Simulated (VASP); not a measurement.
# InP (R3m) in VASP: single point with r2SCAN

Aim: the single point of InP with r2SCAN.

All numbers are computed with VASP 6.6.1; they aren't measurements. Logs are shortened: lines on timing, memory, paths and dates and some standing lists are left out, and cuts for length are marked.

## (1) The cell of the first run

It takes space group R3m (No. 160, trigonal). Conventional cell: a = 4.052 Å, b = 4.052 Å, c = 10.418 Å, α = 90.00°, β = 90.00°, γ = 120.00°. Within 3.3 Å of In (site symmetry 3m) lie 4 P at 2.52 to 2.55 Å. P (site symmetry 3m) has 4 In at 2.52 to 2.55 Å within 3.3 Å.

## (2) Single point, r2SCAN, non-collinear spin, zero start, spin-orbit coupling (epitaxial 111 strain -3.0%)

Input file POSCAR:

```
InP
1.0
    0.0947695336      2.9599435394      2.9599435394
    2.9599435394      0.0947695336      2.9599435394
    2.9599435394      2.9599435394      0.0947695336
In P
1 1
Direct
    0.0028017858      0.0028017858      0.0028017858
    0.2471982142      0.2471982142      0.2471982142
```

Input file INCAR.step1:

```
PREC = Accurate
ENCUT = 520
ISMEAR = -1
SIGMA = 0.02
LREAL = F
LASPH = T
NELM = 150
MAGMOM = 0 0 0 0 0 0
LSORBIT = T
GGA_COMPAT = F
NBANDS = 30
GGA = PE
ALGO = Normal
EDIFF = 1E-4
LWAVE = T
LCHARG = F
```

Input file INCAR.step2:

```
PREC = Accurate
ENCUT = 520
EDIFF = 1E-6
ISMEAR = -1
SIGMA = 0.02
LREAL = F
LASPH = T
NELM = 150
ALGO = Normal
ISIF = 2
LWAVE = F
LCHARG = F
MAGMOM = 0 0 0 0 0 0
LORBIT = 11
LSORBIT = T
GGA_COMPAT = F
LORBMOM = T
METAGGA = R2SCAN
LMIXTAU = T
NBANDS = 30
ISTART = 1
```

Input file KPOINTS:

```
regular mesh
0
Gamma
  8 8 8
```

Potentials or basis: VASP PAW PBE potentials, release 64 (In_d, P).

Run with:

```sh
$ cat potpaw_PBE.64/In_d/POTCAR potpaw_PBE.64/P/POTCAR > POTCAR
$ cp INCAR.step1 INCAR
$ mpirun -np 1 vasp_ncl > vasp.out
$ cp INCAR.step2 INCAR
$ mpirun -np 1 vasp_ncl > vasp.out
```

OUTCAR:

```text
PREC = Accurate
   ENCUT = 520
   EDIFF = 1E-6
   ISMEAR = -1
   LREAL = F
   LASPH = T
   NELM = 150
   ISIF = 2
   LORBIT = 11
   LSORBIT = T
   METAGGA = R2SCAN
   ISTART = 1

 ion  position               nearest neighbor table
   1  0.003  0.003  0.003-   2 2.52   2 2.52   2 2.52   2 2.55
   2  0.247  0.247  0.247-   1 2.52   1 2.52   1 2.52   1 2.55

  LATTYP: Found a trigonal (rhomboedric) cell.
 ALAT       =     4.1870649359
 COS(alpha) =     0.5317447965

  Lattice vectors:

 A1 = (   0.0947695336,   2.9599435394,   2.9599435394)
 A2 = (   2.9599435394,   0.0947695336,   2.9599435394)
 A3 = (   2.9599435394,   2.9599435394,   0.0947695336)

Analysis of symmetry for initial positions (statically):
=====================================================================
 Subroutine PRICEL returns:
 Original cell was already a primitive cell.

 Routine SETGRP: Setting up the symmetry group for a
 trigonal (rhombohedral) supercell.

 Subroutine GETGRP returns: Found  6 space group operations
 (whereof  6 operations were pure point group operations)
 out of a pool of 12 trial point group operations.

The static configuration has the point symmetry C_3v.

Analysis of symmetry for dynamics (positions and initial velocities):
=====================================================================
 Subroutine PRICEL returns:
 Original cell was already a primitive cell.

 Routine SETGRP: Setting up the symmetry group for a
 trigonal (rhombohedral) supercell.

 Subroutine GETGRP returns: Found  6 space group operations
 (whereof  6 operations were pure point group operations)
 out of a pool of 12 trial point group operations.

The dynamic configuration has the point symmetry C_3v.

Analysis of structural, dynamic, and magnetic symmetry:
=====================================================================
 Subroutine PRICEL returns:
 Original cell was already a primitive cell.

 Routine SETGRP: Setting up the symmetry group for a
 trigonal (rhombohedral) supercell.

 Subroutine GETGRP returns: Found  6 space group operations
 (whereof  6 operations were pure point group operations)
 out of a pool of 12 trial point group operations.

The overall configuration has the point symmetry C_3v.
[... 970 lines left out ...]
 -----------------------------------------------------------------------------------
      0.01685      0.01685      0.01685        -0.003216     -0.003216     -0.003216
      1.48681      1.48681      1.48681         0.003216      0.003216      0.003216
 -----------------------------------------------------------------------------------
    total drift:                                0.000219      0.000219      0.000219

  FREE ENERGIE OF THE ION-ELECTRON SYSTEM (eV)
  ---------------------------------------------------
  free  energy   TOTEN  =       -32.2885471414 eV

  energy  without entropy=      -32.2885471413  energy(sigma->0) =      -32.28854714

 orbital moment (x)

 # of ion     p       d       tot
 ----------------------------------------
  1         0.000   0.000   0.000
  2        -0.000   0.000  -0.000
 ----------------------------------------
            0.000   0.000   0.000

 orbital moment (y)

 # of ion     p       d       tot
 ----------------------------------------
  1        -0.000   0.000  -0.000
  2        -0.000   0.000  -0.000
 ----------------------------------------
           -0.000   0.000  -0.000

 orbital moment (z)

 # of ion     p       d       tot
 ----------------------------------------
  1         0.000  -0.000  -0.000
  2         0.000   0.000   0.000
 ----------------------------------------
            0.000  -0.000  -0.000

 Spin-Orbit-Coupling matrix elements

 Ion:    1  E_soc:     -0.0684717
 l=   1
     0.0000000    -0.0050908    -0.0050908
    -0.0050908     0.0000000    -0.0050908
    -0.0050908    -0.0050908     0.0000000
 l=   2
     0.0000000    -0.0012976     0.0000000    -0.0012976    -0.0050235
    -0.0012976     0.0000000    -0.0037677    -0.0012976    -0.0012559
     0.0000000    -0.0037677     0.0000000    -0.0037677     0.0000000
    -0.0012976    -0.0012976    -0.0037677     0.0000000    -0.0012559
    -0.0050235    -0.0012559     0.0000000    -0.0012559     0.0000000
 l=   3
     0.0000000     0.0000000     0.0000000     0.0000000     0.0000000     0.0000000     0.0000000
     0.0000000     0.0000000     0.0000000     0.0000000     0.0000000     0.0000000     0.0000000
     0.0000000     0.0000000     0.0000000     0.0000000     0.0000000     0.0000000     0.0000000
     0.0000000     0.0000000     0.0000000     0.0000000     0.0000000     0.0000000     0.0000000
     0.0000000     0.0000000     0.0000000     0.0000000     0.0000000     0.0000000     0.0000000
     0.0000000     0.0000000     0.0000000     0.0000000     0.0000000     0.0000000     0.0000000
     0.0000000     0.0000000     0.0000000     0.0000000     0.0000000     0.0000000     0.0000000

 Ion:    2  E_soc:     -0.0010329
 l=   1
     0.0000000    -0.0001721    -0.0001721
    -0.0001721     0.0000000    -0.0001721
    -0.0001721    -0.0001721     0.0000000
 l=   2
     0.0000000     0.0000000     0.0000000     0.0000000     0.0000000
     0.0000000     0.0000000     0.0000000     0.0000000     0.0000000
     0.0000000     0.0000000     0.0000000     0.0000000     0.0000000
     0.0000000     0.0000000     0.0000000     0.0000000     0.0000000
     0.0000000     0.0000000     0.0000000     0.0000000     0.0000000
 l=   3
     0.0000000     0.0000000     0.0000000     0.0000000     0.0000000     0.0000000     0.0000000
     0.0000000     0.0000000     0.0000000     0.0000000     0.0000000     0.0000000     0.0000000
     0.0000000     0.0000000     0.0000000     0.0000000     0.0000000     0.0000000     0.0000000
     0.0000000     0.0000000     0.0000000     0.0000000     0.0000000     0.0000000     0.0000000
     0.0000000     0.0000000     0.0000000     0.0000000     0.0000000     0.0000000     0.0000000
     0.0000000     0.0000000     0.0000000     0.0000000     0.0000000     0.0000000     0.0000000
     0.0000000     0.0000000     0.0000000     0.0000000     0.0000000     0.0000000     0.0000000

 total charge

# of ion       s       p       d       tot
------------------------------------------
    1        0.819   0.825   9.907  11.550
    2        1.016   1.529   0.000   2.545
--------------------------------------------------
tot          1.835   2.354   9.907  14.096

 magnetization (x)

# of ion       s       p       d       tot
------------------------------------------
    1        0.000   0.000   0.000   0.000
    2        0.000  -0.000   0.000  -0.000
--------------------------------------------------
tot          0.000  -0.000   0.000   0.000

 magnetization (y)

# of ion       s       p       d       tot
------------------------------------------
    1        0.000  -0.000   0.000  -0.000
    2        0.000   0.000   0.000   0.000
--------------------------------------------------
tot          0.000  -0.000   0.000  -0.000

 magnetization (z)

# of ion       s       p       d       tot
------------------------------------------
    1        0.000   0.000   0.000   0.000
    2       -0.000   0.000   0.000  -0.000
--------------------------------------------------
tot         -0.000   0.000   0.000  -0.000
```

OUTCAR.step1:

```text
PREC = Accurate
   ENCUT = 520
   ISMEAR = -1
   LREAL = F
   LASPH = T
   NELM = 150
   LSORBIT = T
   GGA = PE
   EDIFF = 1E-4
[... 1076 lines left out ...]
     0.0000000     0.0000000     0.0000000     0.0000000     0.0000000     0.0000000     0.0000000
     0.0000000     0.0000000     0.0000000     0.0000000     0.0000000     0.0000000     0.0000000
     0.0000000     0.0000000     0.0000000     0.0000000     0.0000000     0.0000000     0.0000000
     0.0000000     0.0000000     0.0000000     0.0000000     0.0000000     0.0000000     0.0000000
     0.0000000     0.0000000     0.0000000     0.0000000     0.0000000     0.0000000     0.0000000

=======================================================================

 ========================================================
```

OSZICAR.step1:

```text
N       E                     dE             d eps       ncg     rms          rms(c)
DAV:   1     0.159675838699E+03    0.15968E+03   -0.80193E+03  7200   0.138E+03
DAV:   2     0.885368260942E+01   -0.15082E+03   -0.14373E+03  7266   0.367E+02
DAV:   3    -0.801858539088E+01   -0.16872E+02   -0.16551E+02  8806   0.129E+02
DAV:   4    -0.876479495689E+01   -0.74621E+00   -0.74423E+00  8722   0.268E+01
DAV:   5    -0.880426435335E+01   -0.39469E-01   -0.39463E-01 11028   0.588E+00    0.593E+00
DAV:   6    -0.839703464659E+01    0.40723E+00   -0.53943E-01 10350   0.143E+01    0.347E+00
DAV:   7    -0.837148914836E+01    0.25545E-01   -0.26706E-01 11294   0.392E+00    0.143E+00
DAV:   8    -0.837057282760E+01    0.91632E-03   -0.19642E-02 11074   0.196E+00    0.834E-01
DAV:   9    -0.837128268203E+01   -0.70985E-03   -0.21911E-03  8416   0.313E-01    0.217E-01
DAV:  10    -0.837138413256E+01   -0.10145E-03   -0.95748E-04 10304   0.579E-01    0.123E-01
DAV:  11    -0.837150513985E+01   -0.12101E-03   -0.25896E-04  7328   0.189E-01    0.209E-02
DAV:  12    -0.837151865881E+01   -0.13519E-04   -0.38456E-05  6086   0.528E-02
   1 F= -.83715187E+01 E0= -.83715187E+01  d E =-.863202E-09  mag=    -0.0000     0.0000    -0.0000
```

Run time: 12 min. Hardware: 1 thread of Intel Xeon 6975P-C (Granite Rapids), shared host; peak memory 0.54 GiB.

Results:

| Item | Value |
| --- | --- |
| Free energy | -32.2885 eV |
| Pressure | 3.0 GPa |
| Largest force | 0.006 eV/Å |
| Net moment | 0.00 μB per cell |
| Valence electrons inside the program's atomic spheres | In 11.55; P 2.54 |

Forces on the atoms (eV/Å):
```
In  -0.003 -0.003 -0.003
P    0.003  0.003  0.003
```

Moments on the atoms (μB; x, y, z):
```
In  0.00 0.00 0.00
P   0.00 0.00 0.00
```

Caveat: the cell differs from its parent crystal (epitaxial 111 strain -3.0%); the PAW data sets were made with another functional, which shifts forces and pressure a little.
